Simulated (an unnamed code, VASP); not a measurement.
# HfSbAu3 in VASP and in the unnamed code

Contents of INCAR:

```
SYSTEM = HfSbAu3
PREC = Accurate
ENCUT = 600
EDIFF = 1E-6
ISMEAR = 0
SIGMA = 0.1
LREAL = .False.
LASPH = .True.
NELM = 80
ALGO = Normal
ISIF = 3
LWAVE = .False.
LCHARG = .False.
GGA = PE
IBRION = 2
NSW = 90
EDIFFG = -0.04
```

The input KPOINTS:

```
Automatic mesh
0
Gamma
  4 4 4
  0 0 0
```

The input POSCAR:

```
HfSbAu3
1.0
    4.5998977705      0.0000000000      0.0000000000
    0.0000000000      4.5998977705      0.0000000000
    0.0000000000      0.0000000000      4.5998977705
Hf Sb Au
1 1 3
Direct
    0.5000000000      0.5000000000      0.5000000000
    0.0000000000      0.0000000000      0.0000000000
    0.0000000000      0.5000000000      0.5000000000
    0.5000000000      0.0000000000      0.5000000000
    0.5000000000      0.5000000000      0.0000000000
```

Input for the unnamed code:

```yaml
crystal:
  lattice:
    - [4.5998977705, 0.0, 0.0]
    - [0.0, 4.5998977705, 0.0]
    - [0.0, 0.0, 4.5998977705]
  atoms:
    - { symbol: Hf, position: [0.5, 0.5, 0.5] }
    - { symbol: Sb, position: [0.0, 0.0, 0.0] }
    - { symbol: Au, position: [0.0, 0.5, 0.5] }
    - { symbol: Au, position: [0.5, 0.0, 0.5] }
    - { symbol: Au, position: [0.5, 0.5, 0.0] }
basis:
  ecutwfc: 420
kpoints:
  mp_grid: { grid: [4, 4, 4] }
hamiltonian:
  xc: pbe
scf:
  occupations: { method: gaussian, width: 0.1 }
  lower_state_search: "off"
output:
  forces: true
  stress: true
  eigenvalues: true
relax:
  adjacent_minimum: "off"
  f_tol: 0.04
  max_steps: 70
  cell: { stress_tol: 0.4 }
```

Alike in both runs: task relaxation of cell and atoms; functional PBE; k mesh 4 × 4 × 4; occupations gaussian, width 0.1 eV; no spin polarisation.

|  | VASP | unnamed code |
| --- | --- | --- |
| version | VASP 6.6.1 | unnamed code |
| potentials or method | VASP PAW PBE potentials, release 64 (Hf_pv, Sb, Au), cutoff 600 eV | scalar-relativistic, plane waves, PAW |
| valence electrons in the cell | 48 | 98 |

The unnamed code gave:

* gap on the k mesh at the Fermi level, each at its own relaxed structure (eV): none
* relaxed volume (Å³/atom): 27.87
* relaxed cell length with the largest relative difference (Å): 5.184

Q: What did VASP give for the same quantities?

A: gap on the k mesh at the Fermi level, each at its own relaxed structure (eV): none; relaxed volume (Å³/atom): 27.77; relaxed cell length with the largest relative difference (Å): 5.178.

A gap of «none» marks a metal or a gap that the smearing closes. VASP's potentials hold 48 valence electrons a cell and the unnamed code's 98, so a difference there can come from the potentials and not from the codes.

Neither program's run includes spin-orbit coupling. Noted on VASP's run: the volume moved by over 15 %.

Cost of the runs:

- unnamed code: 35 s of wall time on 1 thread of an Arm Neoverse V2, started by `dft run input.yaml --threads 1 --pin off --max-ram 2560MiB --backend cpu --events-out ev --progress --plain --runs-dir out`.

Each run was timed once on a shared host, so it is rough. The unnamed code's time covers its whole relaxation, of 8 steps. The unnamed code was a development build. These times show the scale of the cost.
